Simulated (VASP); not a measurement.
Write the native input for VASP 6.6.1 that does the following.

```yaml
Task: single point
Functional: LDA
Potentials_or_basis: VASP PAW LDA potentials, release 64 (Zr_sv, O)
Cutoff: 600 eV
k_mesh: 8 × 8 × 8
Occupations: gaussian, width 0.02 eV
Spin: no spin polarisation
Dipole_correction: no
Further_INCAR_settings: ALGO = Normal; EDIFF = 1e-06; NBANDS = 33
```

The structure of ZrO2 lies in POSCAR:

```
ZrO2
1.0
   -1.9500973885      1.9500973885      4.9894250408
    1.9500973885     -1.9500973885      4.9894250408
    1.9500973885      1.9500973885     -4.9894250408
Zr O
2 4
Direct
    0.0000000000      0.0000000000      0.0000000000
    0.7500000000      0.2500000000      0.5000000000
    0.7923477192      0.7923477192      0.0000000000
    0.2076522808      0.2076522808      0.0000000000
    0.9576522808      0.4576522808      0.5000000000
    0.5423477192      0.0423477192      0.5000000000
```

One way to write it, as run:

INCAR

```
SYSTEM = ZrO2
ALGO = Normal ; EDIFF = 1E-6
ENCUT = 600 ; GGA_COMPAT = .FALSE.
ISIF = 2 ; ISMEAR = 0
LASPH = .TRUE. ; LCHARG = .TRUE.
LELF = .TRUE. ; LREAL = .FALSE.
LVHAR = .TRUE. ; LWAVE = .FALSE.
NBANDS = 33 ; NELM = 120
PREC = Accurate ; SIGMA = 0.02
```

KPOINTS

```
k-points
0
G
  8 8 8
  0 0 0
```

Potentials or basis: VASP PAW LDA potentials, release 64 (Zr_sv, O).

The run is started by

```sh
$ cat potpaw_LDA.64/Zr_sv/POTCAR potpaw_LDA.64/O/POTCAR > POTCAR
$ mpirun -np 1 vasp_std > vasp.out
```

It gave:

```yaml
Pressure: 21.7 GPa
Largest_force: 0.020 eV/Å
Band_gap_on_the_k_mesh: 3.85 eV (least direct gap 4.03 eV)
```

Caveat: the cell stands under pressure.

It took 8.6 min on 1 thread of Intel Xeon 8259CL, on a shared host, peak memory 0.35 GiB.
